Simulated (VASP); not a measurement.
# AgBr (Fm-3m) in VASP: a series of runs, part 2 of 2

VASP 6.6.1. Earlier steps stand in the parts before.

## Step 5: Single point, PBE

This run uses another cell than the first one, of 23.64 Å³/atom.

INCAR

```
SYSTEM = AgBr
PREC = Accurate ; ENCUT = 500
EDIFF = 1E-6 ; ISMEAR = 0
SIGMA = 0.016 ; LREAL = .False.
LASPH = .True. ; NELM = 120
ALGO = Normal ; ISIF = 2
LWAVE = .False. ; LCHARG = .True.
GGA = PE ; LELF = .True.
LVHAR = .True. ; NBANDS = 16
GGA_COMPAT = .False.
```

KPOINTS

```
Automatic mesh
0
Gamma
  8 8 8
  0 0 0
```

POSCAR

```
AgBr
1.0
    0.0000000000      2.8701500000      2.8701500000
    2.8701500000      0.0000000000      2.8701500000
    2.8701500000      2.8701500000      0.0000000000
Ag Br
1 1
Direct
    0.0000000000      0.0000000000      0.0000000000
    0.5000000000      0.5000000000      0.5000000000
```

Potentials or basis: VASP PAW PBE potentials, release 64 (Ag, Br).

On the command line:

```
> cat potpaw_PBE.64/Ag/POTCAR potpaw_PBE.64/Br/POTCAR > POTCAR
> mpirun -np 1 vasp_std > vasp.out
```

OUTCAR:

```text
SYSTEM = AgBr
   PREC = Accurate
   ENCUT = 500
   EDIFF = 1E-6
   ISMEAR = 0
   LREAL = .False.
   LASPH = .True.
   NELM = 120
   ISIF = 2
   GGA = PE

 ion  position               nearest neighbor table
   1  0.000  0.000  0.000-   2 2.87   2 2.87   2 2.87   2 2.87   2 2.87   2 2.87
   2  0.500  0.500  0.500-   1 2.87   1 2.87   1 2.87   1 2.87   1 2.87   1 2.87

  LATTYP: Found a face centered cubic cell.
 ALAT       =     5.7403000000

  Lattice vectors:

 A1 = (   0.0000000000,   2.8701500000,   2.8701500000)
 A2 = (   2.8701500000,   0.0000000000,   2.8701500000)
 A3 = (   2.8701500000,   2.8701500000,   0.0000000000)

Analysis of symmetry for initial positions (statically):
=====================================================================
 Subroutine PRICEL returns:
 Original cell was already a primitive cell.

 Routine SETGRP: Setting up the symmetry group for a
 face centered cubic supercell.

 Subroutine GETGRP returns: Found 48 space group operations
 (whereof 48 operations were pure point group operations)
 out of a pool of 48 trial point group operations.

The static configuration has the point symmetry O_h .

Analysis of symmetry for dynamics (positions and initial velocities):
=====================================================================
 Subroutine PRICEL returns:
 Original cell was already a primitive cell.

 Routine SETGRP: Setting up the symmetry group for a
 face centered cubic supercell.

 Subroutine GETGRP returns: Found 48 space group operations
 (whereof 48 operations were pure point group operations)
 out of a pool of 48 trial point group operations.

The dynamic configuration has the point symmetry O_h .

 Subroutine INISYM returns: Found 48 space group operations
 (whereof 48 operations are pure point group operations),
 and found     1 'primitive' translations

----------------------------------------------------------------------------------------

                                     Primitive cell

  volume of cell :      47.2872

  direct lattice vectors                    reciprocal lattice vectors
     0.000000000  2.870150000  2.870150000    -0.174206923  0.174206923  0.174206923
     2.870150000  0.000000000  2.870150000     0.174206923 -0.174206923  0.174206923
     2.870150000  2.870150000  0.000000000     0.174206923  0.174206923 -0.174206923

  length of vectors
     4.059005056  4.059005056  4.059005056     0.301735242  0.301735242  0.301735242

  position of ions in fractional coordinates (direct lattice)
     0.000000000  0.000000000  0.000000000
     0.500000000  0.500000000  0.500000000

  ion indices of the primitive-cell ions
   primitive index   ion index
                 1           1
                 2           2

----------------------------------------------------------------------------------------

 KPOINTS: Automatic mesh

Automatic generation of k-mesh.
 Grid dimensions read from file:
 generate k-points for:    8    8    8

 Generating k-lattice:

  Cartesian coordinates                     Fractional coordinates (reciprocal lattice)
    -0.021775865  0.021775865  0.021775865     0.125000000  0.000000000  0.000000000
     0.021775865 -0.021775865  0.021775865     0.000000000  0.125000000  0.000000000
     0.021775865  0.021775865 -0.021775865     0.000000000  0.000000000  0.125000000

  Length of vectors
     0.037716905  0.037716905  0.037716905

  Shift w.r.t. Gamma in fractional coordinates (k-lattice)
     0.000000000  0.000000000  0.000000000

 Subroutine IBZKPT returns following result:
 ===========================================

 Found     29 irreducible k-points:

 Following reciprocal coordinates:
            Coordinates               Weight
  0.000000  0.000000  0.000000      1.000000
  0.125000  0.000000  0.000000      8.000000
  0.250000  0.000000  0.000000      8.000000
  0.375000  0.000000  0.000000      8.000000
  0.500000  0.000000  0.000000      4.000000
  0.125000  0.125000  0.000000      6.000000
[... 16 lines left out ...]
  0.500000  0.250000  0.125000     48.000000
 -0.375000  0.250000  0.125000     24.000000
 [... further k-points ...]
   k-points           NKPTS =     29   k-points in BZ     NKDIM =     29   number of bands    NBANDS=     16
   number of dos      NEDOS =    301   number of ions     NIONS =      2
   total plane-waves  NPLWV =  27000
   dimension x,y,z NGX =    30 NGY =   30 NGZ =   30
   dimension x,y,z NGXF=    60 NGYF=   60 NGZF=   60
   ions per type =               1   1
   NGX,Y,Z   is equivalent  to a cutoff of  12.29, 12.29, 12.29 a.u.
   NGXF,Y,Z  is equivalent  to a cutoff of  24.57, 24.57, 24.57 a.u.
 SYSTEM =  AgBr
   PREC   = accura    normal or accurate (medium, high low for compatibility)
   ISTART =      0    job   : 0-new  1-cont  2-samecut
   ICHARG =      2    charge: 1-file 2-atom 10-const
   ISPIN  =      1    spin polarized calculation?
   LNONCOLLINEAR =      F non collinear calculations
   LSORBIT =      F    spin-orbit coupling
   LASPH  =      T    aspherical Exc in radial PAW
   ENCUT  =  500.0 eV  36.75 Ry    6.06 a.u.   7.40  7.40  7.40*2*pi/ulx,y,z
   NELM   =    120;   NELMIN=  2; NELMDL= -5     # of ELM steps
   EDIFF  = 0.1E-05   stopping-criterion for ELM
   LREAL  =      F    real-space projection
   EDIFFG = 0.1E-04   stopping-criterion for IOM
   NSW    =      0    number of steps for IOM
   IBRION =     -1    ionic relax: 0-MD 1-quasi-New 2-CG
   NFREE  =      0    steps in history (QN), initial steepest desc. (CG)
   ISIF   =      2    stress and relaxation
   ISYM   =      2    0-nonsym 1-usesym 2-fastsym
   POTIM  = 0.5000    time-step for ionic-motion
   TEBEG  =    0.0;   TEEND  =   0.0 temperature during run
   PSTRESS=    0.0 pullay stress
   NELECT =      18.0000    total number of electrons
   NUPDOWN=      -1.0000    fix difference up-down
   EMIN   =  10.00;   EMAX   =-10.00  energy-range for DOS
   EFERMI =   0.00;   METHOD = LEGACY
   ISMEAR =     0;   SIGMA  =   0.02  broadening in eV -4-tet -1-fermi 0-gaus
   EFERMI_NEDOS =   21; number of points for ismear=-14 and -15
   IALGO  =     38    algorithm
   IMIX   =      4    mixing-type and parameters
     AMIX     =   0.40;   BMIX     =  1.00
     AMIX_MAG =   1.60;   BMIX_MAG =  1.00
  volume/ion in A,a.u.               =      23.64       159.55
  Fermi-wavevector in a.u.,A,eV,Ry     =   1.186454  2.242074 19.152570  1.407674
  Thomas-Fermi vector in A             =   2.322627
   LORBIT       =      0    0 simple, 1 ext, 2 COOP (PROOUT), +10 PAW based schemes
   GGA     = PE    functional components
   LHFCALC =     F    Hartree Fock is set to
   AEXX    =    0.0000 exact exchange contribution
   IVDW    =     0    specifies the selected vdW correction
   LEPSILON=     F    determine dielectric tensor
   LRPA    =     F    only Hartree local field effects (RPA)
 non-spin polarized calculation
 Gauss-broadening in eV      SIGMA  =   0.02
  energy-cutoff  :      500.00
  volume of cell :       47.29
 maximum number of plane-waves:      1243
 NGX is ok and might be reduce to    30
   NGX = 15   NGY = 15   NGZ = 15

 number of electron      18.0000002 magnetization

 Free energy of the ion-electron system (eV)
  ---------------------------------------------------
  ext. energy  EPLUGINS =         0.00000000
  ---------------------------------------------------
  free energy    TOTEN  =        -4.98322732 eV

  energy without entropy =       -4.98322732  energy(sigma->0) =       -4.98322732

 E-fermi :   3.6979     XC(G=0):  -9.8607

 val. band max:        3.6216117830   @ k =   0.5000   0.0000   0.0000
 cond. band min:       4.2929462777   @ k =   0.0000   0.0000   0.0000
 fundamental gap:      0.6713344947
 Fermi energy:         3.6979021943

 k-point     1 :       0.0000    0.0000    0.0000
  band No.  band energies     occupation
      1     -11.4607      2.00000
      2       0.8237      2.00000
      3       0.8237      2.00000
      4       0.8237      2.00000
      5       0.8239      2.00000
      6       0.8239      2.00000
[... 8 lines left out ...]
     15      15.4115      0.00000
     16      15.4115      0.00000
[... 419 lines left out ...]
 k-point    24 :      -0.3750    0.2500    0.1250
  band No.  band energies     occupation
      1     -10.9814      2.00000
      2      -1.2213      2.00000
      3      -0.4660      2.00000
      4      -0.4355      2.00000
      5       1.0819      2.00000
      6       1.1377      2.00000
[... 8 lines left out ...]
     15      16.2249      0.00000
     16      17.9425      0.00000

 [... further k-points ...]

------------------------ aborting loop because EDIFF is reached ----------------------------------------

  FORCE on cell =-STRESS in cart. coord.  units (eV):
  Direction    XX          YY          ZZ          XY          YZ          ZX
  --------------------------------------------------------------------------------------
  -------------------------------------------------------------------------------------
  Total        0.6740175      0.6740175      0.6740175      0.0000000      0.0000000      0.0000000
  in kB       22.8369444     22.8369444     22.8369444      0.0000000      0.0000000      0.0000000
  external PRESSURE =      22.8369444 kB  Pullay stress =       0.0000000 kB

 VOLUME and BASIS-vectors are now :
 -----------------------------------------------------------------------------
  energy-cutoff  :      500.00
  volume of cell :       47.29
      direct lattice vectors                 reciprocal lattice vectors
     0.000000000  2.870150000  2.870150000    -0.174206923  0.174206923  0.174206923
     2.870150000  0.000000000  2.870150000     0.174206923 -0.174206923  0.174206923
     2.870150000  2.870150000  0.000000000     0.174206923  0.174206923 -0.174206923

 POSITION                                       TOTAL-FORCE (eV/Angst)
 -----------------------------------------------------------------------------------
      0.00000      0.00000      0.00000        -0.000000     -0.000000     -0.000000
      2.87015      2.87015      2.87015         0.000000      0.000000      0.000000
 -----------------------------------------------------------------------------------
    total drift:                               -0.000000      0.000000      0.000000

  FREE ENERGIE OF THE ION-ELECTRON SYSTEM (eV)
  ---------------------------------------------------
  free  energy   TOTEN  =        -4.9832273159 eV

  energy  without entropy=       -4.9832273159  energy(sigma->0) =       -4.98322732
```

OSZICAR:

```text
N       E                     dE             d eps       ncg     rms          rms(c)
DAV:   1     0.954532579216E+02    0.95453E+02   -0.81461E+03   944   0.962E+02
DAV:   2    -0.172813845651E+01   -0.97181E+02   -0.89877E+02  1136   0.210E+02
DAV:   3    -0.508179651700E+01   -0.33537E+01   -0.33458E+01  1096   0.410E+01
DAV:   4    -0.509978658372E+01   -0.17990E-01   -0.17989E-01  1200   0.324E+00
DAV:   5    -0.509995758671E+01   -0.17100E-03   -0.17100E-03  1064   0.308E-01    0.600E+00
DAV:   6    -0.498737305817E+01    0.11258E+00   -0.17838E-01  1144   0.600E+00    0.393E+00
DAV:   7    -0.498313976300E+01    0.42333E-02   -0.60102E-02  1008   0.162E+00    0.158E+00
DAV:   8    -0.498318080844E+01   -0.41045E-04   -0.39790E-03  1136   0.632E-01    0.250E-01
DAV:   9    -0.498319993161E+01   -0.19123E-04   -0.50083E-04  1120   0.230E-01    0.320E-02
DAV:  10    -0.498322076797E+01   -0.20836E-04   -0.33051E-05  1160   0.756E-02    0.190E-02
DAV:  11    -0.498322750032E+01   -0.67324E-05   -0.13148E-05  1064   0.289E-02    0.627E-03
DAV:  12    -0.498322731595E+01    0.18437E-06   -0.10127E-06   824   0.970E-03
   1 F= -.49832273E+01 E0= -.49832273E+01  d E =-.188608E-13
```

stdout:

```text
POSCAR found type information on POSCAR AgBr
 POSCAR found :  2 types and       2 ions
 scaLAPACK will be used
 LDA part: xc-table for (Slater+PW92), standard interpolation
 POSCAR, INCAR and KPOINTS ok, starting setup
 FFT: planning ... GRIDC
 FFT: planning ... GRID_SOFT
 FFT: planning ... GRID
 WAVECAR not read
 entering main loop
```

Run time: 18 s. Hardware: 1 thread of Intel Xeon Platinum 8375C at 2.90GHz (Ice Lake), shared host; peak memory 0.17 GiB.

Results:

```yaml
Free_energy: -4.9832 eV
Pressure: 2.3 GPa
Band_gap_on_the_k_mesh: 0.67 eV (least direct gap 2.61 eV)
```

Caveat: semilocal functionals underestimate gaps, and a narrow one can read as zero.

## Step 6: Single point, RPBE+D4

This run uses another cell than the first one, of 23.49 Å³/atom.

INCAR

```
PREC = Accurate
ENCUT = 500
EDIFF = 1E-6
ISMEAR = -1
SIGMA = 0.05
LREAL = False
LASPH = True
NELM = 120
ALGO = Normal
ISIF = 2
LWAVE = False
LCHARG = False
GGA = RP
IVDW = 13
NBANDS = 16
GGA_COMPAT = False
```

KPOINTS

```
Automatic mesh
0
Gamma
  8 8 8
```

POSCAR

```
AgBr
1.0
    0.0000000000      2.8640602205      2.8640602205
    2.8640602205      0.0000000000      2.8640602205
    2.8640602205      2.8640602205      0.0000000000
Ag Br
1 1
Direct
    0.0000000000      0.0000000000      0.0000000000
    0.5000000000      0.5000000000      0.5000000000
```

Potentials or basis: VASP PAW PBE potentials, release 64 (Ag, Br).

On the command line:

```
> cat potpaw_PBE.64/Ag/POTCAR potpaw_PBE.64/Br/POTCAR > POTCAR
> mpirun -np 1 vasp_std > vasp.out
```

It took 20 s on 1 thread of Intel Xeon Platinum 8375C at 2.90GHz (Ice Lake), shared host; peak memory 0.18 GiB.

Results (log left out):

- Free energy: -5.7075 eV
- Pressure: 0.0 GPa
- Band gap on the k mesh: 0.84 eV (least direct gap 2.80 eV)
- Dispersion energy per atom: -0.748 eV

Levels at points of the mesh, in eV from the valence-band top:
| k point | band 5 | band 6 | band 7 | band 8 | band 9 | band 10 | band 11 | band 12 | band 13 | band 14 |
| --- | --- | --- | --- | --- | --- | --- | --- | --- | --- | --- |
| (0.00, 0.00, 0.00) | -2.80 | -2.80 | -1.96 | -1.96 | -1.96 | 0.84 | 9.97 | 9.97 | 9.97 | 11.35 |
| (0.50, 0.00, 0.00) | -2.49 | -2.49 | -2.15 | 0.00 | 0.00 | 3.88 | 6.73 | 6.85 | 6.85 | 12.46 |
| (0.50, 0.50, 0.00) | -2.86 | -2.64 | -2.39 | -2.39 | -2.28 | 1.71 | 7.15 | 9.25 | 11.22 | 11.22 |

Caveat: the PAW data sets were made with another functional, which shifts forces and pressure a little. A hybrid or GW would open this gap; RPBE tends to underestimate it.

## Step 7: Summary

```csv
level,cell,smearing,gap on the mesh (eV),pressure (GPa)
revPBE+D3(BJ),"a = 4.039 Å, angles 60.0°, 2 atoms",fermi-dirac 0.05 eV,0.79,-0.1
PBE,"a = 4.059 Å, angles 60.0°, 2 atoms",gaussian 0.015 eV,0.67,2.3
PBE,"a = 4.059 Å, angles 60.0°, 2 atoms",gaussian 0.023 eV,0.67,2.3
PBE,"a = 4.059 Å, angles 60.0°, 2 atoms",gaussian 0.016 eV,0.67,2.3
RPBE+D4,"a = 4.050 Å, angles 60.0°, 2 atoms",fermi-dirac 0.05 eV,0.84,0.0
```

Alike in all rows: task single point; potentials or basis VASP PAW PBE potentials, release 64 (Ag, Br); no spin polarisation; k mesh 8 × 8 × 8; cutoff (eV) 500.

Caveats: semilocal functionals underestimate gaps, and a narrow one can read as zero (at least some runs); the PAW data sets were made with another functional, which shifts forces and pressure a little (at least some runs).

Total energies depend on the potentials used, so only differences within one code and one set of settings carry meaning.
